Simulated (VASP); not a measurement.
# InRu3 (P6_3/mmc) in VASP: single point with RPBE

Aim: the single point of InRu3 with RPBE.

All numbers are computed with VASP 6.6.1; they aren't measurements. Logs are shortened: lines on timing, memory, paths and dates and some standing lists are left out, and cuts for length are marked.

### Step 1. The cell of the first run

It takes space group P6_3/mmc (No. 194, hexagonal). Conventional cell: a = 5.628 Å, b = 5.628 Å, c = 4.533 Å, α = 90.00°, β = 90.00°, γ = 120.00°. In (site symmetry -6m2) has 12 Ru at 2.80 to 2.81 Å within 3.7 Å. Ru (site symmetry mm2) has 8 Ru at 2.78 to 2.84 Å and 4 In at 2.80 to 2.81 Å within 3.7 Å.

### Step 2. Single point, RPBE

INCAR

```
SYSTEM = InRu3
PREC = Accurate ; ENCUT = 520
EDIFF = 1E-7 ; ISMEAR = 1
SIGMA = 0.1 ; LREAL = .False.
LASPH = .True. ; NELM = 60
ALGO = Normal ; ISIF = 2
LWAVE = .False. ; LCHARG = .False.
GGA = RP ; NBANDS = 65
```

KPOINTS

```
Automatic mesh
0
Gamma
  5 5 5
  0 0 0
```

POSCAR

```
InRu3
1.0
    5.6282079500      0.0000000000      0.0000000000
   -2.8141039800      4.8741710700      0.0000000000
    0.0000000000      0.0000000000      4.5330020000
In Ru
2 6
Direct
    0.6666666700      0.3333333300      0.2500000000
    0.3333333300      0.6666666700      0.7500000000
    0.1652420000      0.3304840000      0.2500000000
    0.6695160000      0.8347580000      0.2500000000
    0.1652420000      0.8347580000      0.2500000000
    0.8347580000      0.6695160000      0.7500000000
    0.3304840000      0.1652420000      0.7500000000
    0.8347580000      0.1652420000      0.7500000000
```

Potentials or basis: VASP PAW PBE potentials, release 64 (In_d, Ru_pv).

The run is started by

```bash
> cat potpaw_PBE.64/In_d/POTCAR potpaw_PBE.64/Ru_pv/POTCAR > POTCAR
> mpirun -np 1 vasp_std > vasp.out
```

OUTCAR:

```text
SYSTEM = InRu3
   PREC = Accurate
   ENCUT = 520
   EDIFF = 1E-7
   ISMEAR = 1
   LREAL = .False.
   LASPH = .True.
   NELM = 60
   ISIF = 2
   GGA = RP

 ion  position               nearest neighbor table
   1  0.667  0.333  0.250-   8 2.80   8 2.80   7 2.80   7 2.80   6 2.80   6 2.80   3 2.81   4 2.81
                             5 2.81   5 2.81   3 2.81   4 2.81   2 3.96   2 3.96   2 3.96   2 3.96
   2  0.333  0.667  0.750-   5 2.80   5 2.80   4 2.80   4 2.80   3 2.80   3 2.80   6 2.81   7 2.81
                             8 2.81   8 2.81   6 2.81   7 2.81   1 3.96   1 3.96   1 3.96   1 3.96
   3  0.165  0.330  0.250-   8 2.78   8 2.78   7 2.78   7 2.78   4 2.79   5 2.79   2 2.80   2 2.80
                             1 2.81   1 2.81   4 2.84   5 2.84
   4  0.670  0.835  0.250-   6 2.78   6 2.78   8 2.78   8 2.78   5 2.79   3 2.79   2 2.80   2 2.80
                             1 2.81   1 2.81   5 2.84   3 2.84
   5  0.165  0.835  0.250-   6 2.78   6 2.78   7 2.78   7 2.78   4 2.79   3 2.79   2 2.80   2 2.80
                             1 2.81   1 2.81   4 2.84   3 2.84
   6  0.835  0.670  0.750-   5 2.78   5 2.78   4 2.78   4 2.78   7 2.79   8 2.79   1 2.80   1 2.80
                             2 2.81   2 2.81   7 2.84   8 2.84
   7  0.330  0.165  0.750-   3 2.78   3 2.78   5 2.78   5 2.78   8 2.79   6 2.79   1 2.80   1 2.80
                             2 2.81   2 2.81   8 2.84   6 2.84
   8  0.835  0.165  0.750-   3 2.78   3 2.78   4 2.78   4 2.78   7 2.79   6 2.79   1 2.80   1 2.80
                             2 2.81   2 2.81   7 2.84   6 2.84

  LATTYP: Found a hexagonal cell.
 ALAT       =     5.6282079500
 C/A-ratio  =     0.8054076964

  Lattice vectors:

 A1 = (   5.6282079500,   0.0000000000,   0.0000000000)
 A2 = (  -2.8141039800,   4.8741710700,   0.0000000000)
 A3 = (   0.0000000000,   0.0000000000,   4.5330020000)

Analysis of symmetry for initial positions (statically):
=====================================================================
 Subroutine PRICEL returns:
 Original cell was already a primitive cell.

 Routine SETGRP: Setting up the symmetry group for a
 hexagonal supercell.

 Subroutine GETGRP returns: Found 24 space group operations
 (whereof 12 operations were pure point group operations)
 out of a pool of 24 trial point group operations.

The static configuration has the point symmetry D_3d.
 The point group associated with its full space group is D_6h.

Analysis of symmetry for dynamics (positions and initial velocities):
=====================================================================
 Subroutine PRICEL returns:
 Original cell was already a primitive cell.

 Routine SETGRP: Setting up the symmetry group for a
 hexagonal supercell.

 Subroutine GETGRP returns: Found 24 space group operations
 (whereof 12 operations were pure point group operations)
 out of a pool of 24 trial point group operations.

The dynamic configuration has the point symmetry D_3d.
 The point group associated with its full space group is D_6h.

 Subroutine INISYM returns: Found 24 space group operations
 (whereof 12 operations are pure point group operations),
 and found     1 'primitive' translations

----------------------------------------------------------------------------------------

                                     Primitive cell

  volume of cell :     124.3532

  direct lattice vectors                    reciprocal lattice vectors
     5.628207950  0.000000000  0.000000000     0.177676449  0.102581545  0.000000000
    -2.814103980  4.874171070  0.000000000     0.000000000  0.205163090  0.000000000
     0.000000000  0.000000000  4.533002000     0.000000000  0.000000000  0.220604359

  length of vectors
     5.628207950  5.628207959  4.533002000     0.205163091  0.205163090  0.220604359

  position of ions in fractional coordinates (direct lattice)
     0.666666670  0.333333330  0.250000000
     0.333333330  0.666666670  0.750000000
     0.165242000  0.330484000  0.250000000
     0.669516000  0.834758000  0.250000000
     0.165242000  0.834758000  0.250000000
     0.834758000  0.669516000  0.750000000
     0.330484000  0.165242000  0.750000000
     0.834758000  0.165242000  0.750000000

  ion indices of the primitive-cell ions
   primitive index   ion index
                 1           1
                 2           2
                 3           3
                 4           4
                 5           5
                 6           6
                 7           7
                 8           8

----------------------------------------------------------------------------------------

 KPOINTS: Automatic mesh

Automatic generation of k-mesh.
 Grid dimensions read from file:
 generate k-points for:    5    5    5

 Generating k-lattice:

  Cartesian coordinates                     Fractional coordinates (reciprocal lattice)
     0.035535290  0.020516309  0.000000000     0.200000000  0.000000000  0.000000000
     0.000000000  0.041032618  0.000000000     0.000000000  0.200000000  0.000000000
     0.000000000  0.000000000  0.044120872     0.000000000  0.000000000  0.200000000

  Length of vectors
     0.041032618  0.041032618  0.044120872

  Shift w.r.t. Gamma in fractional coordinates (k-lattice)
     0.000000000  0.000000000  0.000000000

 Subroutine IBZKPT returns following result:
 ===========================================

 Found     15 irreducible k-points:

 Following reciprocal coordinates:
            Coordinates               Weight
  0.000000  0.000000  0.000000      1.000000
  0.200000 -0.000000  0.000000      6.000000
  0.400000  0.000000  0.000000      6.000000
  0.200000  0.200000  0.000000      6.000000
  0.400000  0.200000  0.000000      6.000000
  0.000000  0.000000  0.200000      2.000000
  0.200000 -0.000000  0.200000     12.000000
  0.400000  0.000000  0.200000     12.000000
  0.200000  0.200000  0.200000     12.000000
  0.400000  0.200000  0.200000     12.000000
  0.000000  0.000000  0.400000      2.000000
  0.200000 -0.000000  0.400000     12.000000
  0.400000  0.000000  0.400000     12.000000
  0.200000  0.200000  0.400000     12.000000
  0.400000  0.200000  0.400000     12.000000
   k-points           NKPTS =     15   k-points in BZ     NKDIM =     15   number of bands    NBANDS=     65
   number of dos      NEDOS =    301   number of ions     NIONS =      8
   total plane-waves  NPLWV =  63504
   dimension x,y,z NGX =    42 NGY =   42 NGZ =   36
   dimension x,y,z NGXF=    84 NGYF=   84 NGZF=   72
   ions per type =               2   6
   NGX,Y,Z   is equivalent  to a cutoff of  12.41, 12.41, 13.20 a.u.
   NGXF,Y,Z  is equivalent  to a cutoff of  24.81, 24.81, 26.41 a.u.
 SYSTEM =  InRu3
   PREC   = accura    normal or accurate (medium, high low for compatibility)
   ISTART =      0    job   : 0-new  1-cont  2-samecut
   ICHARG =      2    charge: 1-file 2-atom 10-const
   ISPIN  =      1    spin polarized calculation?
   LNONCOLLINEAR =      F non collinear calculations
   LSORBIT =      F    spin-orbit coupling
   LASPH  =      T    aspherical Exc in radial PAW
   ENCUT  =  520.0 eV  38.22 Ry    6.18 a.u.  10.46 10.46  8.43*2*pi/ulx,y,z
   NELM   =     60;   NELMIN=  2; NELMDL= -5     # of ELM steps
   EDIFF  = 0.1E-06   stopping-criterion for ELM
   LREAL  =      F    real-space projection
   EDIFFG = 0.1E-05   stopping-criterion for IOM
   NSW    =      0    number of steps for IOM
   IBRION =     -1    ionic relax: 0-MD 1-quasi-New 2-CG
   NFREE  =      0    steps in history (QN), initial steepest desc. (CG)
   ISIF   =      2    stress and relaxation
   ISYM   =      2    0-nonsym 1-usesym 2-fastsym
   POTIM  = 0.5000    time-step for ionic-motion
   TEBEG  =    0.0;   TEEND  =   0.0 temperature during run
   PSTRESS=    0.0 pullay stress
   NELECT =     110.0000    total number of electrons
   NUPDOWN=      -1.0000    fix difference up-down
   EMIN   =  10.00;   EMAX   =-10.00  energy-range for DOS
   EFERMI =   0.00;   METHOD = LEGACY
   ISMEAR =     1;   SIGMA  =   0.10  broadening in eV -4-tet -1-fermi 0-gaus
   EFERMI_NEDOS =   21; number of points for ismear=-14 and -15
   IALGO  =     38    algorithm
   IMIX   =      4    mixing-type and parameters
     AMIX     =   0.40;   BMIX     =  1.00
     AMIX_MAG =   1.60;   BMIX_MAG =  1.00
  volume/ion in A,a.u.               =      15.54       104.90
  Fermi-wavevector in a.u.,A,eV,Ry     =   1.571521  2.969744 33.602002  2.469677
  Thomas-Fermi vector in A             =   2.673092
   LORBIT       =      0    0 simple, 1 ext, 2 COOP (PROOUT), +10 PAW based schemes
   GGA     = RP    functional components
   LHFCALC =     F    Hartree Fock is set to
   AEXX    =    0.0000 exact exchange contribution
   IVDW    =     0    specifies the selected vdW correction
   LEPSILON=     F    determine dielectric tensor
   LRPA    =     F    only Hartree local field effects (RPA)
 non-spin polarized calculation
 Methfessel and Paxton  Order N= 1 SIGMA  =   0.10
  energy-cutoff  :      520.00
  volume of cell :      124.35
 maximum number of plane-waves:      3383
 NGX is ok and might be reduce to    42

 number of electron     110.0000001 magnetization

 Free energy of the ion-electron system (eV)
  ---------------------------------------------------
  ext. energy  EPLUGINS =         0.00000000
  ---------------------------------------------------
  free energy    TOTEN  =       -53.13124581 eV

  energy without entropy =      -53.12358613  energy(sigma->0) =      -53.12869259

 E-fermi :  11.5222     XC(G=0): -13.0995

 val. band max:       11.5143091046   @ k =   0.4000   0.2000   0.4000
 cond. band min:      11.5268391898   @ k =   0.2000  -0.0000   0.0000
 fundamental gap:      0.0125300852
 Fermi energy:        11.5222222144

 k-point     1 :       0.0000    0.0000    0.0000
  band No.  band energies     occupation
      1     -31.3320      2.00000
      2     -31.3164      2.00000
      3     -31.2174      2.00000
      4     -31.1374      2.00000
      5     -31.1374      2.00000
      6     -31.1043      2.00000
[... 57 lines left out ...]
     64      14.1303      0.00000
     65      15.1537      0.00000

 k-point     2 :       0.2000   -0.0000    0.0000
  band No.  band energies     occupation
      1     -31.3091      2.00000
      2     -31.2978      2.00000
      3     -31.1889      2.00000
      4     -31.1452      2.00000
      5     -31.1381      2.00000
      6     -31.1041      2.00000
[... 57 lines left out ...]
     64      15.4004      0.00000
     65      15.8532      0.00000

 k-point     3 :       0.4000    0.0000    0.0000
  band No.  band energies     occupation
      1     -31.2954      2.00000
      2     -31.2266      2.00000
      3     -31.1598      2.00000
      4     -31.1560      2.00000
      5     -31.1392      2.00000
      6     -31.0703      2.00000
[... 805 lines left out ...]
     64      13.5736      0.00000
     65      15.0520      0.00000

 k-point    15 :       0.4000    0.2000    0.4000
  band No.  band energies     occupation
      1     -31.2295      2.00000
      2     -31.2175      2.00000
      3     -31.1893      2.00000
      4     -31.1712      2.00000
      5     -31.1691      2.00000
      6     -31.1411      2.00000
[... 57 lines left out ...]
     64      13.5138     -0.00000
     65      15.7025      0.00000

------------------------ aborting loop because EDIFF is reached ----------------------------------------

  FORCE on cell =-STRESS in cart. coord.  units (eV):
  Direction    XX          YY          ZZ          XY          YZ          ZX
  --------------------------------------------------------------------------------------
  -------------------------------------------------------------------------------------
  Total        1.8255210      1.8255210      0.5972222     -0.0000000      0.0000000     -0.0000000
  in kB       23.5201782     23.5201783      7.6946646     -0.0000000      0.0000000     -0.0000000
  external PRESSURE =      18.2450070 kB  Pullay stress =       0.0000000 kB

 VOLUME and BASIS-vectors are now :
 -----------------------------------------------------------------------------
  energy-cutoff  :      520.00
  volume of cell :      124.35
      direct lattice vectors                 reciprocal lattice vectors
     5.628207950  0.000000000  0.000000000     0.177676449  0.102581545  0.000000000
    -2.814103980  4.874171070  0.000000000     0.000000000  0.205163090  0.000000000
     0.000000000  0.000000000  4.533002000     0.000000000  0.000000000  0.220604359

 POSITION                                       TOTAL-FORCE (eV/Angst)
 -----------------------------------------------------------------------------------
      2.81410      1.62472      1.13325         0.000000     -0.000000     -0.000000
     -0.00000      3.24945      3.39975         0.000000     -0.000000     -0.000000
     -0.00000      1.61084      1.13325        -0.000000      0.030218     -0.000000
      1.41908      4.06875      1.13325        -0.026170     -0.015109     -0.000000
     -1.41908      4.06875      1.13325         0.026170     -0.015109     -0.000000
      2.81410      3.26334      3.39975         0.000000     -0.030218     -0.000000
      1.39502      0.80542      3.39975         0.026170      0.015109      0.000000
      4.23318      0.80542      3.39975        -0.026170      0.015109     -0.000000
 -----------------------------------------------------------------------------------
    total drift:                               -0.000033      0.000019      0.000001

  FREE ENERGIE OF THE ION-ELECTRON SYSTEM (eV)
  ---------------------------------------------------
  free  energy   TOTEN  =       -53.1312458122 eV

  energy  without entropy=      -53.1235861322  energy(sigma->0) =      -53.12869259
```

Wall time 2.5 min (1 thread of Intel Xeon Platinum 8259CL at 2.50GHz (Skylake/Cascade Lake), shared host); peak memory 0.28 GiB.

Results:

```yaml
Free_energy: -53.1312 eV
Pressure: 1.8 GPa
Largest_force: 0.030 eV/Å
Band_gap_on_the_k_mesh: zero (bands 55 and 56 overlap by 0.29 eV)
```

Forces on the atoms (eV/Å):
```
In   0.000  0.000  0.000
In   0.000  0.000  0.000
Ru   0.000  0.030  0.000
Ru  -0.026 -0.015  0.000
Ru   0.026 -0.015  0.000
Ru   0.000 -0.030  0.000
Ru   0.026  0.015  0.000
Ru  -0.026  0.015  0.000
```

Stress tensor (GPa, compression positive):
```
2.35 0.00 0.00
0.00 2.35 0.00
0.00 0.00 0.77
```

Caveat: the PAW data sets were made with another functional, which shifts forces and pressure a little; spin-orbit coupling is left out, which moves the levels of the heavy elements.
